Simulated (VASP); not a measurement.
Here is a VASP 6.6.1 calculation.

INCAR

```
PREC = Accurate
ENCUT = 420
EDIFF = 1E-6
ISMEAR = 0
SIGMA = 0.04
LREAL = F
LASPH = T
NELM = 120
ALGO = Normal
ISIF = 2
LWAVE = F
LCHARG = F
LDIPOL = T
IDIPOL = 3
DIPOL = 0.5 0.5 0.333
GGA = PE
IVDW = 12
NBANDS = 11
GGA_COMPAT = F
NELMDL = -8
```

File KPOINTS:

```
regular mesh
0
Gamma
  12 12 1
```

The input POSCAR:

```
BP
1.0
    3.2912912541      0.0000000000      0.0000000000
   -1.6456456270      2.8503418373      0.0000000000
    0.0000000000      0.0000000000     22.8000000000
B P
1 1
Direct
    0.3333333333      0.6666666667      0.3324513678
    0.6666666667      0.3333333333      0.3327654059
```

Potentials or basis: VASP PAW PBE potentials, release 64 (B, P).

Command:

```sh
$ cat potpaw_PBE.64/B/POTCAR potpaw_PBE.64/P/POTCAR > POTCAR
$ mpirun -np 1 vasp_std > vasp.out
```

Question: Estimate the band gap on the k mesh.

Answer: 0.97 eV.

Question: Estimate the dispersion energy per atom.

Answer: -0.122 eV.

Forces in eV/Å, atoms in the order of the input:
```
B    0.000  0.000  0.021
P    0.000  0.000 -0.021
```

Run time: the PBE+D3(BJ) single point behind this (2 atoms in its input) took 92 s of wall time on one MPI rank of Intel Xeon 8259CL. The host was shared with other jobs.
